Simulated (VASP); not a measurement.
Here is a VASP 6.6.1 calculation.

File INCAR:

```
ALGO = Normal
DIPOL = 0.5 0.5 0.500
EDIFF = 1E-6
EFIELD = -0.1
ENCUT = 410
GGA = PS
GGA_COMPAT = F
IDIPOL = 3
ISIF = 2
ISMEAR = -1
LASPH = T
LCHARG = F
LDIPOL = T
LREAL = F
LWAVE = F
NBANDS = 21
NELM = 120
NELMDL = -8
PREC = Accurate
SIGMA = 0.02
```

Contents of KPOINTS:

```
k-points
0
Gamma
  7 5 1
```

POSCAR

```
Ge
1.0
    4.0132784969      0.0000000000      0.0000000000
    0.0000000000      5.6756328799      0.0000000000
    0.0000000000      0.0000000000     16.0000000000
Ge
2
Direct
    0.7500000000      0.1250000000      0.5000000000
    0.2500000000      0.8750000000      0.5000000000
```

Potentials or basis: VASP PAW PBE potentials, release 64 (Ge_d).

Command:

```sh
$ cat potpaw_PBE.64/Ge_d/POTCAR > POTCAR
$ mpirun -np 1 vasp_std > vasp.out
```

(1) Estimate the band gap on the k mesh.

(2) What does it give for the largest force?

Results:

(1) 0.59 eV (least direct gap 0.63 eV).

(2) 1.075 eV/Å.

Caveat: the PAW data sets were made with another functional, which shifts forces and pressure a little.

Run time: the PBEsol single point behind this (2 atoms in its input) took 1.7 min of wall time on one MPI rank of Intel Xeon 8481C. The host was shared with other jobs, which can slow a run.
